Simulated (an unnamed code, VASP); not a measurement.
## Hf2Si in VASP and in the unnamed code

```
CELL_PARAMETERS angstrom
-3.22418 3.22418 2.55237
3.22418 -3.22418 2.55237
3.22418 3.22418 -2.55237
ATOMIC_POSITIONS crystal
Hf 0.84345 0.65655 0.50000
Hf 0.34345 0.84345 0.18691
Hf 0.15655 0.34345 0.50000
Hf 0.65655 0.15655 0.81309
Si 0.75000 0.75000 0.00000
Si 0.25000 0.25000 0.00000
```

Alike in both runs: functional LDA; k mesh 10 × 10 × 10; occupations gaussian, width 0.1 eV; no spin polarisation.

The unnamed code relaxed the structure, and its values are those at the end. VASP's run is a single point on that final structure, the one shown.

|  | VASP | unnamed code |
| --- | --- | --- |
| version | VASP 6.6.1 | unnamed code |
| potentials or method | VASP PAW LDA potentials, release 64 (Hf_pv, Si) | scalar-relativistic, plane waves, PAW |
| plane-wave cutoff (eV) | 520 | 420 |
| valence electrons in the cell | 48 | 112 |

```csv
,VASP,unnamed code,unnamed code less VASP
gap on the k mesh at the Fermi level (eV),none,none,-
pressure (GPa),0.3,0.0,-0.33
rms of the force components (eV/Å),0.002,0.003,+0.0011
```

LDA's correlation is that of Perdew and Zunger in VASP and of Perdew and Wang (1992) in the unnamed code. A gap of «none» marks a metal or a gap that the smearing closes. VASP's potentials hold 48 valence electrons a cell and the unnamed code's 112, so a difference there can come from the potentials and not from the codes.

Spin-orbit coupling is off throughout.

How long it took:

|  | VASP | unnamed code |
| --- | --- | --- |
| wall time | not given | 80 s |
| run on | 1 core | 2 threads |
| processor | AMD EPYC 9R45 (Zen 5) | virtual AMD Turin (Zen 5) |
| launch command | `mpirun -np 1 vasp_std > vasp.out` | `dft run input.yaml --threads 2 --pin off --max-ram 6144MiB --backend cpu --events-out ev --progress --plain --runs-dir out` |

Each run was timed once on a shared host, so it is rough. The unnamed code's time covers its whole relaxation, of 5 steps. The unnamed code was a development build. These times show the scale of the cost.
